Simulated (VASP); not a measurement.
# Al16N16F (a cell with a defect) in VASP: a series of runs, part 2 of 2

VASP 6.6.1.

### 5 Single point, PBE, collinear spin

The input, INCAR:

```
PREC = Accurate
ENCUT = 520
EDIFF = 1E-6
ISMEAR = -1
SIGMA = 0.01
LREAL = Auto
LASPH = T
NELM = 200
ALGO = Normal
ISIF = 2
LWAVE = F
LCHARG = T
ISPIN = 2
MAGMOM = 0 0 0 0 0 0 0 0 0 0 0 0 0.01 0 0 0 0 0 0 0 0 0.45 0 0 0 0 0 0 0 0.25 0 0 0.16
LORBIT = 11
NUPDOWN = 1.0
GGA = PE
LELF = T
LVHAR = T
NBANDS = 94
GGA_COMPAT = F
```

The input, KPOINTS:

```
Automatic mesh
0
Gamma
  1 1 1
```

The input, POSCAR:

```
Al16N16F
1.0
    6.2595139100      0.0000000600      0.0000000000
   -3.1297570100      5.4208980300      0.0000000000
    0.0000000000      0.0000000000     10.0348065900
Al N F
16 16 1
Direct
    0.3252283851      0.1626575478      0.2479560495
    0.1666498822      0.3332866584      0.4996639402
    0.3333797837      0.1668031708      0.7485926044
    0.1683274648      0.3366108309      0.9945047680
    0.3333323090      0.6666489500      0.2424850921
    0.1668386512      0.8336148300      0.4997113751
    0.3333679534      0.6667327000      0.7457054536
    0.1684293773      0.8318623529      0.9943922596
    0.8374560868      0.1626490565      0.2479174838
    0.6667921361      0.3335976715      0.5075663347
    0.8334437535      0.1668064857      0.7485691859
    0.6668400597      0.3336548575      0.9998758730
    0.8375980785      0.6751859064      0.2477293386
    0.6667850877      0.8336140866      0.4997357901
    0.8335533462      0.6670890930      0.7484618595
    0.6634450265      0.8318512791      0.9943754183
    0.3433430290      0.1717674773      0.4561413276
    0.1730303820      0.3460668286      0.1827686447
    0.3341657212      0.1671730357      0.9426243461
    0.1667757158      0.3335207525      0.6943574784
    0.3333780446      0.6667378652      0.4395095172
    0.1732514907      0.8270498661      0.1826553391
    0.3333328924      0.6666648146      0.9345062026
    0.1669817746      0.8335310801      0.6944487607
    0.8284078266      0.1717588018      0.4562366956
    0.6668354471      0.3336766252      0.1990572496
    0.8330451945      0.1671647290      0.9425933540
    0.6667943298      0.3335982249      0.7025991918
    0.8285779214      0.6571864902      0.4566790559
    0.6537972019      0.8270679389      0.1826311233
    0.8331861918      0.6663349744      0.9425491080
    0.6665357291      0.8335070933      0.6944620145
   -0.0002092612     -0.0002942317      0.3181371730
```

On the command line:

```sh
$ cat potpaw_PBE.64/Al/POTCAR potpaw_PBE.64/N/POTCAR potpaw_PBE.64/F/POTCAR > POTCAR
$ mpirun -np 1 vasp_gam > vasp.out
```

Run time: 3 min. Hardware: 1 thread of Intel Xeon 8481C, shared host; peak memory 0.56 GiB.

The run converged. Its results:

```
Free energy                                           : -229.5424 eV
Pressure                                              : 5.8 GPa
Largest force                                         : 0.022 eV/Å
Net moment                                            : 1.00 μB per cell
Site moments                                          : Al -0.00; N +0.06, +0.05, +0.04, +0.03 (each value once); F +0.01 μB
Valence electrons inside the program's atomic spheres : Al 0.73, 0.78, 0.79, 0.82, 0.80, 0.85, 0.77 (each value once); N 3.87, 3.89, 3.85, 3.88, 3.83 (each value once); F 6.25
```

Forces on the atoms (eV/Å):
```
Al   0.015  0.005  0.000
Al   0.000  0.004 -0.001
Al  -0.003  0.002 -0.006
Al  -0.002  0.001 -0.007
Al   0.000  0.006  0.006
Al  -0.001  0.000  0.002
Al  -0.001 -0.001 -0.010
Al   0.001  0.000  0.002
Al  -0.019  0.007  0.001
Al  -0.002 -0.009  0.001
Al   0.002  0.002 -0.005
Al   0.002 -0.002  0.003
Al  -0.001 -0.021  0.004
Al  -0.001 -0.001  0.001
Al   0.000 -0.002 -0.003
Al  -0.001  0.001  0.002
N    0.008  0.007  0.001
N    0.001  0.004  0.000
N   -0.009 -0.002  0.007
N    0.000  0.007  0.008
N    0.000  0.002 -0.005
N   -0.003  0.000 -0.003
N    0.000 -0.001  0.008
N    0.003 -0.006  0.004
N   -0.004  0.007 -0.003
N    0.002 -0.003 -0.008
N    0.008 -0.001  0.009
N    0.001 -0.001 -0.005
N    0.002 -0.013 -0.009
N    0.003 -0.002 -0.005
N   -0.001  0.003  0.005
N   -0.001 -0.005  0.005
F    0.003  0.011  0.000
```

Stress tensor (GPa, compression positive):
```
11.42  0.00  0.00
 0.00 11.42  0.01
 0.00  0.01 -5.41
```

Caveat: the k points lie up to 1.16 Å⁻¹ apart, too coarse for converged energies, forces and pressures; the total moment is fixed, so each spin has its own Fermi level and the state may be an excited one.

### 6 Single point, PBE, collinear spin

The input, INCAR:

```
ALGO = Normal
EDIFF = 1E-6
ENCUT = 520
GGA = PE
GGA_COMPAT = F
ISIF = 2
ISMEAR = -1
ISPIN = 2
LASPH = T
LCHARG = F
LORBIT = 11
LREAL = Auto
LWAVE = F
MAGMOM = 0 0 0 0 0 0 0 0 0 0 0 0 0 0 0 0 0.06 0.05 0.05 0.05 0.03 0.05 0.07 0.05 0.06 0.06 0.05 0.07 0.06 0.05 0.05 0.05 0.02
NBANDS = 94
NELM = 200
NUPDOWN = 1.0
PREC = Accurate
SIGMA = 0.01
```

The input, KPOINTS:

```
k-points
0
Gamma
  1 1 1
```

The input, POSCAR:

```
Al16N16F
1.0
    6.2595139092      0.0000000618      0.0000000000
   -3.1297570081      5.4208980298      0.0000000000
    0.0000000000      0.0000000000     10.0348065900
Al N F
16 16 1
Direct
    0.3252284164      0.1626575839      0.2479560226
    0.1666498035      0.3332866012      0.4996639437
    0.3333798557      0.1668032549      0.7485926316
    0.1683274112      0.3366107746      0.9945047418
    0.3333322336      0.6666489183      0.2424851033
    0.1668386244      0.8336148914      0.4997113454
    0.3333679321      0.6667326332      0.7457054583
    0.1684293816      0.8318623464      0.9943922190
    0.8374560021      0.1626489791      0.2479175265
    0.6667920943      0.3335977326      0.5075663848
    0.8334437446      0.1668065412      0.7485691418
    0.6668399762      0.3336548524      0.9998759054
    0.8375981626      0.6751859115      0.2477293353
    0.6667851242      0.8336139972      0.4997357767
    0.8335534320      0.6670891464      0.7484618276
    0.6634449635      0.8318512960      0.9943753920
    0.3433429817      0.1717674031      0.4561413093
    0.1730303790      0.3460668925      0.1827686847
    0.3341657092      0.1671731073      0.9426243331
    0.1667756373      0.3335206818      0.6943574338
    0.3333780976      0.6667378364      0.4395094994
    0.1732515150      0.8270499061      0.1826553648
    0.3333329408      0.6666648276      0.9345061949
    0.1669818758      0.8335311525      0.6944487248
    0.8284078186      0.1717587099      0.4562366664
    0.6668354653      0.3336766722      0.1990572705
    0.8330452211      0.1671647299      0.9425933902
    0.6667943418      0.3335983130      0.7025992360
    0.8285779851      0.6571864962      0.4566790211
    0.6537972262      0.8270679156      0.1826310958
    0.8331862520      0.6663349662      0.9425491239
    0.6665357989      0.8335071341      0.6944620092
   -0.0002092221     -0.0002942852      0.3181371613
```

Potentials or basis: VASP PAW PBE potentials, release 64 (Al, N, F).

On the command line:

```sh
$ cat potpaw_PBE.64/Al/POTCAR potpaw_PBE.64/N/POTCAR potpaw_PBE.64/F/POTCAR > POTCAR
$ mpirun -np 1 vasp_gam > vasp.out
```

OUTCAR:

```text
EDIFF = 1E-6
   ENCUT = 520
   GGA = PE
   ISIF = 2
   ISMEAR = -1
   ISPIN = 2
   LASPH = T
   LORBIT = 11
   LREAL = Auto
   NELM = 200
   NUPDOWN = 1.0
   PREC = Accurate

 ion  position               nearest neighbor table
   1  0.325  0.163  0.248-  33 1.90  26 1.92  18 1.94  22 1.94  17 2.09  13 3.05   9 3.05   6 3.09
                             2 3.09  12 3.10   4 3.11   8 3.11   5 3.13   5 3.13  10 3.20   9 3.21
   2  0.167  0.333  0.500-  25 1.89  17 1.89  21 1.91  20 1.95  33 2.57   7 3.06  11 3.08   3 3.08
                             1 3.09   9 3.09   6 3.13  14 3.13  10 3.13  10 3.13  14 3.13   6 3.13
   3  0.333  0.167  0.749-  28 1.87  24 1.89  20 1.89  19 1.95  10 3.02   8 3.06   4 3.06   6 3.08
                             2 3.08  12 3.10  15 3.13  11 3.13   7 3.13  11 3.13   7 3.13  15 3.13
   4  0.168  0.337  0.995-  23 1.89  18 1.89  19 1.89  27 1.89   3 3.06  11 3.06   5 3.06   7 3.07
                            16 3.10   8 3.10   9 3.11   1 3.11  12 3.13  12 3.13   8 3.16  16 3.16
   5  0.333  0.667  0.242-  30 1.84  22 1.84  18 1.84  21 1.98   4 3.06   8 3.07  16 3.07   9 3.13
                             1 3.13  13 3.13  13 3.13   1 3.13   9 3.13   2 3.15   6 3.15  14 3.15
[... 465 lines left out ...]
  energy-cutoff  :      520.00
  volume of cell :      340.50
      direct lattice vectors                 reciprocal lattice vectors
     6.259513909  0.000000062  0.000000000     0.159756813  0.092235641  0.000000000
    -3.129757008  5.420898030  0.000000000    -0.000000002  0.184471279  0.000000000
     0.000000000  0.000000000 10.034806590     0.000000000  0.000000000  0.099653141

 POSITION                                       TOTAL-FORCE (eV/Angst)
 -----------------------------------------------------------------------------------
      1.52669      0.88175      2.48819         0.014789      0.005524      0.000333
      0.00004      1.80671      5.01403        -0.000086      0.004406     -0.001316
      1.56474      0.90422      7.51198        -0.003108      0.002366     -0.005761
      0.00014      1.82473      9.97966        -0.001990      0.001007     -0.006831
      0.00005      3.61384      2.43329        -0.000131      0.006396      0.006430
     -1.56468      4.51894      5.01451        -0.000695      0.000100      0.002134
[... 25 lines left out ...]
      1.56352      4.51836      6.96879        -0.001382     -0.004802      0.004991
      3.12937      5.41930      3.19244         0.002509      0.010755      0.000079
 -----------------------------------------------------------------------------------
    total drift:                                0.001048      0.004343      0.007162

  FREE ENERGIE OF THE ION-ELECTRON SYSTEM (eV)
  ---------------------------------------------------
  free  energy   TOTEN  =      -229.5423848102 eV

  energy  without entropy=     -229.5423846502  energy(sigma->0) =     -229.54238473

 total charge

# of ion       s       p       d       tot
------------------------------------------
    1        0.319   0.409   0.000   0.728
    2        0.338   0.440   0.000   0.778
    3        0.339   0.446   0.000   0.785
    4        0.342   0.449   0.000   0.791
    5        0.359   0.467   0.000   0.826
    6        0.338   0.440   0.000   0.778
[... 25 lines left out ...]
   32        1.200   2.675   0.000   3.875
   33        1.760   4.492   0.000   6.252
--------------------------------------------------
tot         26.409  54.295   0.000  80.704

 magnetization (x)

# of ion       s       p       d       tot
------------------------------------------
    1       -0.001  -0.000   0.000  -0.001
    2       -0.001  -0.001   0.000  -0.002
    3       -0.001  -0.001   0.000  -0.002
    4       -0.001  -0.000   0.000  -0.001
    5       -0.001  -0.001   0.000  -0.002
    6       -0.001  -0.001   0.000  -0.002
[... 25 lines left out ...]
   32        0.001   0.040   0.000   0.041
   33       -0.000   0.014   0.000   0.014
--------------------------------------------------
tot          0.004   0.726   0.000   0.730
```

OSZICAR:

```text
N       E                     dE             d eps       ncg     rms          rms(c)
DAV:   1     0.962419462940E+03    0.96242E+03   -0.73176E+04   376   0.138E+03
DAV:   2    -0.174089634628E+03   -0.11365E+04   -0.10640E+04   506   0.315E+02
DAV:   3    -0.269086672602E+03   -0.94997E+02   -0.93787E+02   448   0.948E+01
DAV:   4    -0.270682299782E+03   -0.15956E+01   -0.15912E+01   448   0.138E+01
DAV:   5    -0.270707161287E+03   -0.24862E-01   -0.24843E-01   464   0.170E+00    0.355E+01
DAV:   6    -0.229507610469E+03    0.41200E+02   -0.16045E+02   448   0.340E+01    0.124E+01
DAV:   7    -0.229592036232E+03   -0.84426E-01   -0.71481E+00   408   0.729E+00    0.874E+00
DAV:   8    -0.229579239858E+03    0.12796E-01   -0.11418E+00   424   0.443E+00    0.189E+00
DAV:   9    -0.229538772271E+03    0.40468E-01   -0.24356E-01   464   0.198E+00    0.100E+00
DAV:  10    -0.229538257220E+03    0.51505E-03   -0.92878E-02   440   0.990E-01    0.493E-01
DAV:  11    -0.229540428714E+03   -0.21715E-02   -0.46045E-03   432   0.298E-01    0.293E-01
DAV:  12    -0.229542301736E+03   -0.18730E-02   -0.34097E-03   448   0.228E-01    0.154E-01
DAV:  13    -0.229542348379E+03   -0.46642E-04   -0.90218E-04   472   0.143E-01    0.450E-02
DAV:  14    -0.229542375520E+03   -0.27141E-04   -0.43157E-04   424   0.693E-02    0.161E-02
DAV:  15    -0.229542380593E+03   -0.50734E-05   -0.16034E-05   432   0.149E-02    0.110E-02
DAV:  16    -0.229542384467E+03   -0.38741E-05   -0.35243E-06   360   0.645E-03    0.564E-03
DAV:  17    -0.229542384810E+03   -0.34274E-06   -0.13073E-06   304   0.502E-03
   1 F= -.22954238E+03 E0= -.22954238E+03  d E =-.159957E-06  mag=     1.0000
```

It took 2 min on 1 thread of Intel Xeon 8481C, shared host; peak memory 0.56 GiB.

What came out:

* Free energy: -229.5424 eV
* Pressure: 5.8 GPa
* Largest force: 0.022 eV/Å
* Net moment: 1.00 μB per cell
* Site moments: Al -0.00; N +0.06, +0.05, +0.04, +0.03 (each value once); F +0.01 μB
* Valence electrons inside the program's atomic spheres: Al 0.73, 0.78, 0.79, 0.83, 0.80, 0.85, 0.77 (each value once); N 3.87, 3.89, 3.85, 3.88, 3.83 (each value once); F 6.25

Forces on the atoms (eV/Å):
```
Al   0.015  0.006  0.000
Al   0.000  0.004 -0.001
Al  -0.003  0.002 -0.006
Al  -0.002  0.001 -0.007
Al   0.000  0.006  0.006
Al  -0.001  0.000  0.002
Al  -0.001 -0.001 -0.010
Al   0.001  0.000  0.002
Al  -0.019  0.007  0.001
Al  -0.002 -0.009  0.001
Al   0.003  0.002 -0.005
Al   0.002 -0.002  0.003
Al  -0.002 -0.021  0.004
Al  -0.001 -0.001  0.001
Al   0.000 -0.002 -0.003
Al  -0.001  0.001  0.002
N    0.008  0.007  0.001
N    0.001  0.004  0.000
N   -0.009 -0.002  0.007
N    0.000  0.007  0.008
N    0.000  0.002 -0.005
N   -0.003  0.000 -0.003
N    0.000 -0.001  0.008
N    0.003 -0.006  0.004
N   -0.004  0.007 -0.002
N    0.002 -0.003 -0.008
N    0.008 -0.001  0.009
N    0.001 -0.001 -0.005
N    0.002 -0.013 -0.009
N    0.003 -0.002 -0.005
N   -0.001  0.003  0.005
N   -0.001 -0.005  0.005
F    0.003  0.011  0.000
```

Stress tensor (GPa, compression positive):
```
11.42  0.00  0.00
 0.00 11.42  0.01
 0.00  0.01 -5.41
```

Caveat: the k points lie up to 1.16 Å⁻¹ apart, too coarse for converged energies, forces and pressures; the total moment is fixed, so each spin has its own Fermi level and the state may be an excited one.
